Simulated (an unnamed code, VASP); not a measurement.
Two plane-wave programs on Ca2SiN2

File INCAR:

```
  PREC = Accurate
  ENCUT = 600
  EDIFF = 1E-6
  ISMEAR = 0
  SIGMA = 0.1
  LREAL = F
  LASPH = T
  NELM = 120
  ALGO = Normal
  ISIF = 2
  LWAVE = F
  LCHARG = T
  GGA = PE
  LELF = T
  LVHAR = T
  NBANDS = 25
  GGA_COMPAT = F
```

KPOINTS

```
Automatic mesh
0
Gamma
  4 4 4
```

Contents of POSCAR:

```
Ca2SiN2
1.0
    4.1263992900      0.0000000000      0.0000000000
    0.0000000000      4.1263992900      0.0000000000
    0.0000000000      0.0000000000      4.6995069800
Ca Si N
2 1 2
Direct
    0.0000000000      0.5000000000      0.0000000000
    0.5000000000      0.0000000000      0.0000000000
    0.5000000000      0.5000000000      0.5000000000
    0.5000000000      0.5000000000      0.8819473900
    0.5000000000      0.5000000000      0.1180526100
```

Input for the unnamed code:

```yaml
crystal:
  lattice:
    - [4.12639929, 0.0, 0.0]
    - [0.0, 4.12639929, 0.0]
    - [0.0, 0.0, 4.69950698]
  atoms:
    - { symbol: Ca, position: [0.0, 0.5, 0.0] }
    - { symbol: Ca, position: [0.5, 0.0, 0.0] }
    - { symbol: Si, position: [0.5, 0.5, 0.5] }
    - { symbol: "N", position: [0.5, 0.5, 0.88194739] }
    - { symbol: "N", position: [0.5, 0.5, 0.11805261] }
basis:
  ecutwfc: 420
kpoints:
  mp_grid: { grid: [4, 4, 4] }
hamiltonian:
  xc: pbe
scf:
  occupations: { method: gaussian, width: 0.1 }
  lower_state_search: "off"
output:
  forces: true
  stress: true
  eigenvalues: true
```

Alike in both runs: task single point; functional PBE; k mesh 4 × 4 × 4; occupations gaussian, width 0.1 eV; no spin polarisation.

```csv
,VASP,unnamed code
version,VASP 6.6.1,unnamed code
potentials or method,"VASP PAW PBE potentials, release 64 (Ca_sv, Si, N)","scalar-relativistic, plane waves, PAW"
plane-wave cutoff (eV),600,420
valence electrons in the cell,34,34
```

```tsv
	VASP	unnamed code	unnamed code less VASP
gap on the k mesh at the Fermi level (eV)	none	none	-
rms of the force components (eV/Å)	7.644	7.028	-0.6163
```

Atom by atom the forces differ by 0.616 eV/Å (rms over components). A gap of «none» marks a metal or a gap that the smearing closes.

The k mesh is coarse, so the values compare programs but aren't converged. Noted on VASP's run: the standard files for N, O and F lose accuracy on very short bonds.

Run times:

|  | unnamed code | VASP |
| --- | --- | --- |
| wall time | 10 s | not given |
| run on | 1 thread | 1 core |
| processor | Intel Xeon at 2.5 GHz (Skylake/Cascade Lake) | AMD EPYC 9R45 (Zen 5) |
| launch command | `dft run input.yaml --threads 1 --pin off --max-ram 2560MiB --backend cpu --events-out ev --progress --plain --runs-dir out` | `mpirun -np 1 vasp_std > vasp.out` |

Each time is that of a single run on a shared host, so it is rough. A time includes anything else that the run computed. The unnamed code was a development build.
